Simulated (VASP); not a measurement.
# Mg2CdS3 (P-3m1) in VASP: further runs

The runs below take Mg2CdS3 through single point, with PBE.

Everything below comes from runs of VASP 6.6.1. Logs are shortened: lines on timing, memory, paths and dates and some standing lists are left out, and cuts for length are marked.

## Step 1: The cell of the first run

It takes space group P-3m1 (No. 164, trigonal). Conventional cell: a = 3.778 Å, b = 3.778 Å, c = 9.217 Å, α = 90.00°, β = 90.00°, γ = 120.00°. Mg (site symmetry 3m) has 6 S at 2.63 to 2.64 Å within 3.5 Å. Within 3.6 Å of Cd (site symmetry -3m) lie 6 S at 2.73 Å. Within 3.5 Å of S (site symmetry 3m) lie 3 Mg at 2.63 Å and 3 Cd at 2.73 Å. S (site symmetry -3m) has 6 Mg at 2.64 Å within 3.5 Å.

## Step 2: Single point, PBE

The input, INCAR:

```
SYSTEM = Mg2CdS3
PREC     = Accurate       ! precision mode
ENCUT    = 600            ! plane-wave cutoff, eV
EDIFF    = 1E-6           ! SCF threshold, eV
ISMEAR   = 0              ! smearing method
SIGMA    = 0.1            ! smearing width, eV
LREAL    = .FALSE.        ! projectors in reciprocal space
LASPH    = .TRUE.         ! aspherical terms in the spheres
NELM     = 120            ! most SCF steps
ALGO     = Normal         ! electronic algorithm
ISIF     = 2              ! what is computed and relaxed
LWAVE    = .FALSE.        ! write WAVECAR
LCHARG   = .FALSE.        ! write CHGCAR
GGA      = PE             ! functional
NBANDS   = 26             ! bands
GGA_COMPAT= .FALSE.
```

The input, KPOINTS:

```
regular mesh
0
G
  6 6 2
  0 0 0
```

The input, POSCAR:

```
Mg2CdS3
1.0
    3.7782639379      0.0000000000      0.0000000000
   -1.8891319690      3.2720725524      0.0000000000
    0.0000000000      0.0000000000      9.2172548082
Mg Cd S
2 1 3
Direct
    0.3333333333      0.6666666667      0.6618060740
    0.6666666667      0.3333333333      0.3381939260
    0.0000000000      0.0000000000      0.0000000000
    0.6666666667      0.3333333333      0.8215619194
    0.3333333333      0.6666666667      0.1784380806
    0.0000000000      0.0000000000      0.5000000000
```

Potentials or basis: VASP PAW PBE potentials, release 64 (Mg, Cd, S).

Started as:

```bash
> cat potpaw_PBE.64/Mg/POTCAR potpaw_PBE.64/Cd/POTCAR potpaw_PBE.64/S/POTCAR > POTCAR
> mpirun -np 1 vasp_std > vasp.out
```

OUTCAR:

```text
SYSTEM = Mg2CdS3
   PREC = Accurate
   ENCUT = 600
   EDIFF = 1E-6
   ISMEAR = 0
   LREAL = .FALSE.
   LASPH = .TRUE.
   NELM = 120
   ISIF = 2
   GGA = PE

 ion  position               nearest neighbor table
   1  0.333  0.667  0.662-   4 2.63   4 2.63   4 2.63   6 2.64   6 2.64   6 2.64
   2  0.667  0.333  0.338-   5 2.63   5 2.63   5 2.63   6 2.64   6 2.64   6 2.64
   3  0.000  0.000  0.000-   4 2.73   5 2.73   4 2.73   5 2.73   4 2.73   5 2.73
   4  0.667  0.333  0.822-   1 2.63   1 2.63   1 2.63   3 2.73   3 2.73   3 2.73
   5  0.333  0.667  0.178-   2 2.63   2 2.63   2 2.63   3 2.73   3 2.73   3 2.73
   6  0.000  0.000  0.500-   1 2.64   2 2.64   2 2.64   1 2.64   2 2.64   1 2.64

  LATTYP: Found a hexagonal cell.
 ALAT       =     3.7782639379
 C/A-ratio  =     2.4395476228

  Lattice vectors:

 A1 = (   3.7782639379,   0.0000000000,   0.0000000000)
 A2 = (  -1.8891319690,   3.2720725524,   0.0000000000)
 A3 = (   0.0000000000,   0.0000000000,   9.2172548082)

Analysis of symmetry for initial positions (statically):
=====================================================================
 Subroutine PRICEL returns:
 Original cell was already a primitive cell.

 Routine SETGRP: Setting up the symmetry group for a
 hexagonal supercell.

 Subroutine GETGRP returns: Found 12 space group operations
 (whereof 12 operations were pure point group operations)
 out of a pool of 24 trial point group operations.

The static configuration has the point symmetry D_3d.

Analysis of symmetry for dynamics (positions and initial velocities):
=====================================================================
 Subroutine PRICEL returns:
 Original cell was already a primitive cell.

 Routine SETGRP: Setting up the symmetry group for a
 hexagonal supercell.

 Subroutine GETGRP returns: Found 12 space group operations
 (whereof 12 operations were pure point group operations)
 out of a pool of 24 trial point group operations.

The dynamic configuration has the point symmetry D_3d.

 Subroutine INISYM returns: Found 12 space group operations
 (whereof 12 operations are pure point group operations),
 and found     1 'primitive' translations

----------------------------------------------------------------------------------------

                                     Primitive cell

  volume of cell :     113.9507

  direct lattice vectors                    reciprocal lattice vectors
     3.778263938  0.000000000  0.000000000     0.264671822  0.152808348  0.000000000
    -1.889131969  3.272072552  0.000000000     0.000000000  0.305616695  0.000000000
     0.000000000  0.000000000  9.217254808     0.000000000  0.000000000  0.108492173

  length of vectors
     3.778263938  3.778263938  9.217254808     0.305616695  0.305616695  0.108492173

  position of ions in fractional coordinates (direct lattice)
     0.333333333  0.666666667  0.661806074
     0.666666667  0.333333333  0.338193926
     0.000000000  0.000000000  0.000000000
     0.666666667  0.333333333  0.821561919
     0.333333333  0.666666667  0.178438081
     0.000000000  0.000000000  0.500000000

  ion indices of the primitive-cell ions
   primitive index   ion index
                 1           1
                 2           2
                 3           3
                 4           4
                 5           5
                 6           6

----------------------------------------------------------------------------------------

 KPOINTS: regular mesh

Automatic generation of k-mesh.
 Grid dimensions read from file:
 generate k-points for:    6    6    2

 Generating k-lattice:

  Cartesian coordinates                     Fractional coordinates (reciprocal lattice)
     0.044111970  0.025468058  0.000000000     0.166666667  0.000000000  0.000000000
     0.000000000  0.050936116  0.000000000     0.000000000  0.166666667  0.000000000
     0.000000000  0.000000000  0.054246086     0.000000000  0.000000000  0.500000000

  Length of vectors
     0.050936116  0.050936116  0.054246086

  Shift w.r.t. Gamma in fractional coordinates (k-lattice)
     0.000000000  0.000000000  0.000000000

 Subroutine IBZKPT returns following result:
 ===========================================

 Found     14 irreducible k-points:

 Following reciprocal coordinates:
            Coordinates               Weight
  0.000000  0.000000  0.000000      1.000000
  0.166667  0.000000  0.000000      6.000000
  0.333333 -0.000000  0.000000      6.000000
  0.500000 -0.000000  0.000000      3.000000
  0.166667  0.166667  0.000000      6.000000
  0.333333  0.166667  0.000000     12.000000
  0.333333  0.333333  0.000000      2.000000
  0.000000  0.000000  0.500000      1.000000
  0.166667  0.000000  0.500000      6.000000
  0.333333 -0.000000  0.500000      6.000000
  0.500000 -0.000000  0.500000      3.000000
  0.166667  0.166667  0.500000      6.000000
  0.333333  0.166667  0.500000     12.000000
  0.333333  0.333333  0.500000      2.000000
   k-points           NKPTS =     14   k-points in BZ     NKDIM =     14   number of bands    NBANDS=     26
   number of dos      NEDOS =    301   number of ions     NIONS =      6
   total plane-waves  NPLWV =  72000
   dimension x,y,z NGX =    30 NGY =   30 NGZ =   80
   dimension x,y,z NGXF=    60 NGYF=   60 NGZF=  160
   ions per type =               2   1   3
   NGX,Y,Z   is equivalent  to a cutoff of  13.20, 13.20, 14.43 a.u.
   NGXF,Y,Z  is equivalent  to a cutoff of  26.40, 26.40, 28.86 a.u.
 SYSTEM =  Mg2CdS3
   PREC   = accura    normal or accurate (medium, high low for compatibility)
   ISTART =      0    job   : 0-new  1-cont  2-samecut
   ICHARG =      2    charge: 1-file 2-atom 10-const
   ISPIN  =      1    spin polarized calculation?
   LNONCOLLINEAR =      F non collinear calculations
   LSORBIT =      F    spin-orbit coupling
   LASPH  =      T    aspherical Exc in radial PAW
   ENCUT  =  600.0 eV  44.10 Ry    6.64 a.u.   7.55  7.55 18.41*2*pi/ulx,y,z
   NELM   =    120;   NELMIN=  2; NELMDL= -5     # of ELM steps
   EDIFF  = 0.1E-05   stopping-criterion for ELM
   LREAL  =      F    real-space projection
   EDIFFG = 0.1E-04   stopping-criterion for IOM
   NSW    =      0    number of steps for IOM
   IBRION =     -1    ionic relax: 0-MD 1-quasi-New 2-CG
   NFREE  =      0    steps in history (QN), initial steepest desc. (CG)
   ISIF   =      2    stress and relaxation
   ISYM   =      2    0-nonsym 1-usesym 2-fastsym
   POTIM  = 0.5000    time-step for ionic-motion
   TEBEG  =    0.0;   TEEND  =   0.0 temperature during run
   PSTRESS=    0.0 pullay stress
   NELECT =      34.0000    total number of electrons
   NUPDOWN=      -1.0000    fix difference up-down
   EMIN   =  10.00;   EMAX   =-10.00  energy-range for DOS
   EFERMI =   0.00;   METHOD = LEGACY
   ISMEAR =     0;   SIGMA  =   0.10  broadening in eV -4-tet -1-fermi 0-gaus
   EFERMI_NEDOS =   21; number of points for ismear=-14 and -15
   IALGO  =     38    algorithm
   IMIX   =      4    mixing-type and parameters
     AMIX     =   0.40;   BMIX     =  1.00
     AMIX_MAG =   1.60;   BMIX_MAG =  1.00
  volume/ion in A,a.u.               =      18.99       128.16
  Fermi-wavevector in a.u.,A,eV,Ry     =   1.093945  2.067257 16.282308  1.196716
  Thomas-Fermi vector in A             =   2.230240
   LORBIT       =      0    0 simple, 1 ext, 2 COOP (PROOUT), +10 PAW based schemes
   GGA     = PE    functional components
   LHFCALC =     F    Hartree Fock is set to
   AEXX    =    0.0000 exact exchange contribution
   IVDW    =     0    specifies the selected vdW correction
   LEPSILON=     F    determine dielectric tensor
   LRPA    =     F    only Hartree local field effects (RPA)
 non-spin polarized calculation
 Gauss-broadening in eV      SIGMA  =   0.10
  energy-cutoff  :      600.00
  volume of cell :      113.95
 maximum number of plane-waves:      3836
   NGX = 15   NGY = 15   NGZ = 37

 number of electron      33.9999999 magnetization

 Free energy of the ion-electron system (eV)
  ---------------------------------------------------
  ext. energy  EPLUGINS =         0.00000000
  ---------------------------------------------------
  free energy    TOTEN  =       -22.77699847 eV

  energy without entropy =      -22.77699847  energy(sigma->0) =      -22.77699847

 E-fermi :   3.6560     XC(G=0):  -9.8504

 val. band max:        3.2252107468   @ k =   0.0000   0.0000   0.5000
 cond. band min:       4.9105969502   @ k =   0.5000  -0.0000   0.0000
 fundamental gap:      1.6853862035
 Fermi energy:         3.6560187686

 k-point     1 :       0.0000    0.0000    0.0000
  band No.  band energies     occupation
      1      -9.3453      2.00000
      2      -8.5639      2.00000
      3      -8.4459      2.00000
      4      -4.3279      2.00000
      5      -4.3279      2.00000
      6      -4.2868      2.00000
[... 18 lines left out ...]
     25      10.7087      0.00000
     26      11.4585      0.00000

 k-point     2 :       0.1667    0.0000    0.0000
  band No.  band energies     occupation
      1      -9.1295      2.00000
      2      -8.4665      2.00000
      3      -8.3017      2.00000
      4      -4.3193      2.00000
      5      -4.2850      2.00000
      6      -4.2171      2.00000
[... 18 lines left out ...]
     25      10.7932      0.00000
     26      11.3556      0.00000

 k-point     3 :       0.3333   -0.0000    0.0000
  band No.  band energies     occupation
      1      -8.6046      2.00000
      2      -8.2586      2.00000
      3      -8.0129      2.00000
      4      -4.3053      2.00000
      5      -4.2597      2.00000
      6      -4.1347      2.00000
[... 282 lines left out ...]
 k-point    13 :       0.3333    0.1667    0.5000
  band No.  band energies     occupation
      1      -8.2429      2.00000
      2      -8.1728      2.00000
      3      -7.8926      2.00000
      4      -4.2602      2.00000
      5      -4.2488      2.00000
      6      -4.1140      2.00000
[... 18 lines left out ...]
     25      11.0221      0.00000
     26      11.2660      0.00000

 k-point    14 :       0.3333    0.3333    0.5000
  band No.  band energies     occupation
      1      -8.0682      2.00000
      2      -8.0682      2.00000
      3      -7.8766      2.00000
      4      -4.1806      2.00000
      5      -4.1806      2.00000
      6      -4.0738      2.00000
[... 18 lines left out ...]
     25      11.3678      0.00000
     26      11.3678      0.00000

------------------------ aborting loop because EDIFF is reached ----------------------------------------

  FORCE on cell =-STRESS in cart. coord.  units (eV):
  Direction    XX          YY          ZZ          XY          YZ          ZX
  --------------------------------------------------------------------------------------
  -------------------------------------------------------------------------------------
  Total       -0.4466310     -0.4466310     -0.1051402      0.0000000      0.0000000      0.0000000
  in kB       -6.2797545     -6.2797545     -1.4783000      0.0000000      0.0000000      0.0000000
  external PRESSURE =      -4.6792697 kB  Pullay stress =       0.0000000 kB

 VOLUME and BASIS-vectors are now :
 -----------------------------------------------------------------------------
  energy-cutoff  :      600.00
  volume of cell :      113.95
      direct lattice vectors                 reciprocal lattice vectors
     3.778263938  0.000000000  0.000000000     0.264671822  0.152808348  0.000000000
    -1.889131969  3.272072552  0.000000000     0.000000000  0.305616695  0.000000000
     0.000000000  0.000000000  9.217254808     0.000000000  0.000000000  0.108492173

 POSITION                                       TOTAL-FORCE (eV/Angst)
 -----------------------------------------------------------------------------------
     -0.00000      2.18138      6.10004         0.000000      0.000000      0.007934
      1.88913      1.09069      3.11722         0.000000     -0.000000     -0.007934
      0.00000      0.00000      0.00000         0.000000      0.000000      0.000000
      1.88913      1.09069      7.57255         0.000000      0.000000     -0.011522
     -0.00000      2.18138      1.64471        -0.000000     -0.000000      0.011522
      0.00000      0.00000      4.60863         0.000000      0.000000      0.000000
 -----------------------------------------------------------------------------------
    total drift:                                0.000000     -0.000000      0.000000

  FREE ENERGIE OF THE ION-ELECTRON SYSTEM (eV)
  ---------------------------------------------------
  free  energy   TOTEN  =       -22.7769984744 eV

  energy  without entropy=      -22.7769984744  energy(sigma->0) =      -22.77699847
```

Run time: 72 s. Hardware: 1 thread of Intel Xeon (Emerald Rapids), shared host; peak memory 0.27 GiB.

What came out:

```
Free energy            : -22.7770 eV
Pressure               : -0.5 GPa
Largest force          : 0.012 eV/Å
Band gap on the k mesh : 1.69 eV (least direct gap 2.29 eV)
```

Forces on the atoms (eV/Å):
```
Mg   0.000  0.000  0.008
Mg   0.000  0.000 -0.008
Cd   0.000  0.000  0.000
S    0.000  0.000 -0.012
S    0.000  0.000  0.012
S    0.000  0.000  0.000
```

## Step 3: Single point, PBE

This run uses another cell than the first one, of 23.49 Å³/atom.

The input, INCAR:

```
SYSTEM = Mg2CdS3
PREC = Accurate ; ENCUT = 600
EDIFF = 1E-6 ; ISMEAR = 0
SIGMA = 0.15 ; LREAL = .FALSE.
LASPH = .TRUE. ; NELM = 120
ALGO = Normal ; ISIF = 2
LWAVE = .FALSE. ; LCHARG = .FALSE.
GGA = PE ; NBANDS = 26
GGA_COMPAT = .FALSE.
```

The input, KPOINTS:

```
Automatic mesh
0
G
  3 3 2
  0 0 0
```

The input, POSCAR:

```
Mg2CdS3
1.0
    3.9037957799      0.0000000000      0.0000000000
   -1.9518978900      3.3807863166      0.0000000000
    0.0000000000      0.0000000000     10.6795817483
Mg Cd S
2 1 3
Direct
    0.0000000000      0.0000000000      0.7890502562
    0.0000000000      0.0000000000      0.2109497438
    0.0000000000      0.0000000000      0.5000000000
    0.3333333333      0.6666666667      0.3380681092
    0.6666666667      0.3333333333      0.6619318908
    0.0000000000      0.0000000000      0.0000000000
```

Potentials or basis: VASP PAW PBE potentials, release 64 (Mg, Cd, S).

Started as:

```bash
> cat potpaw_PBE.64/Mg/POTCAR potpaw_PBE.64/Cd/POTCAR potpaw_PBE.64/S/POTCAR > POTCAR
> mpirun -np 1 vasp_std > vasp.out
```

Wall time 38 s (1 thread of Intel Xeon 8481C, shared host); peak memory 0.29 GiB.

It converged, with:

```
Free energy            : -20.1370 eV
Pressure               : -0.1 GPa
Largest force          : 0.083 eV/Å
Band gap on the k mesh : zero (filled and empty bands touch)
```

Forces on the atoms (eV/Å):
```
Mg   0.000  0.000 -0.083
Mg   0.000  0.000  0.083
Cd   0.000  0.000  0.000
S    0.000  0.000 -0.067
S    0.000  0.000  0.067
S    0.000  0.000  0.000
```

Stress tensor (GPa, compression positive):
```
 0.04  0.00  0.00
 0.00  0.04  0.00
 0.00  0.00 -0.51
```

Levels at points of the mesh, in eV from the Fermi level:
```csv
k point,band 15,band 16,band 17,band 18,band 19,band 20
"(0.00, 0.00, 0.00)",-2.62,-0.78,0.01,0.01,1.17,3.30
"(0.00, 0.00, 0.50)",-2.62,-0.12,0.01,0.01,0.92,2.99
```

Caveat: the k points lie up to 0.62 Å⁻¹ apart; semilocal functionals underestimate gaps, and a narrow one can read as zero.

The gap in the log of VASP goes by the Fermi energy; the results here count the filled bands.